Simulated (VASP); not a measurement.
**HgTe: single point with r2SCAN**

HgTe:

```
Hg Te
1.0
     4.65544    0.00000    0.00000
    -2.32772    4.03173    0.00000
     0.00000    0.00000   10.42319
Hg Te
3 3
Direct
  0.31614 0.31614 0.00000
  0.00000 0.68386 0.66667
  0.68386 0.00000 0.33333
  0.49094 0.48557 0.50000
  0.00000 0.51443 0.16667
  0.51443 0.00000 0.83333
```

This cell differs from its parent crystal: atom 4 (Te) moved +0.025 Å along Cartesian [1 0 0].

```
Program                : VASP 6.6.1
Task                   : single point
Functional             : r2SCAN
Potentials or basis    : VASP PAW PBE potentials, release 64 (Hg, Te)
Cutoff                 : 520 eV
k mesh                 : 6 × 6 × 4
Occupations            : gaussian, width 0.05 eV
Spin                   : no spin polarisation
Dipole correction      : no
Further INCAR settings : ALGO = Normal; EDIFF = 1e-06; NBANDS = 36
```

```json
{
  "Pressure": "0.0 GPa",
  "Largest force": "0.118 eV/Å",
  "Band gap on the k mesh": "0.85 eV (least direct gap 1.03 eV)"
}
```

Forces on the atoms (eV/Å):
```
Hg  -0.007 -0.004  0.001
Hg   0.070  0.046  0.063
Hg   0.014 -0.009  0.008
Te  -0.095 -0.028 -0.064
Te   0.013  0.005 -0.002
Te   0.005 -0.010 -0.007
```

Stress tensor (GPa, compression positive):
```
 0.15  0.05  0.06
 0.05  0.04  0.02
 0.06  0.02 -0.04
```

Levels at points of the mesh, in eV from the valence-band top:
```csv
k point,band 23,band 24,band 25,band 26,band 27,band 28,band 29,band 30,band 31,band 32
"(0.00, 0.00, 0.00)",-1.26,-1.25,-0.20,-0.19,-0.18,0.85,2.51,2.54,3.45,3.46
"(0.50, 0.00, 0.00)",-2.38,-2.05,-1.35,-1.05,-0.89,1.01,1.86,2.03,2.92,4.72
"(0.00, 0.50, 0.00)",-2.39,-2.03,-1.34,-1.06,-0.90,1.00,1.90,2.05,2.91,4.69
"(0.50, 0.50, 0.00)",-2.39,-2.03,-1.35,-1.06,-0.89,0.99,1.88,2.06,2.90,4.71
"(0.00, 0.00, 0.50)",-1.30,-1.29,-0.28,-0.28,0.00,1.74,1.76,2.54,2.95,4.47
"(0.50, 0.00, 0.50)",-2.32,-2.05,-1.94,-1.05,-0.78,1.25,1.83,2.75,2.90,4.09
"(0.00, 0.50, 0.50)",-2.33,-2.05,-1.93,-1.06,-0.78,1.28,1.83,2.73,2.91,4.08
"(0.50, 0.50, 0.50)",-2.33,-2.05,-1.93,-1.05,-0.78,1.27,1.82,2.74,2.92,4.08
```

It took 50 min on 1 thread of Oxide Virtual Turin-like Processor, with other jobs on the host, peak memory 0.61 GiB.

Caveat: the cell differs from its parent crystal (atom 4 (Te) moved +0.025 Å along Cartesian [1 0 0]); the PAW data sets were made with another functional, which shifts forces and pressure a little; spin-orbit coupling is left out, which moves the levels of the heavy elements. A k mesh can miss the band edges.
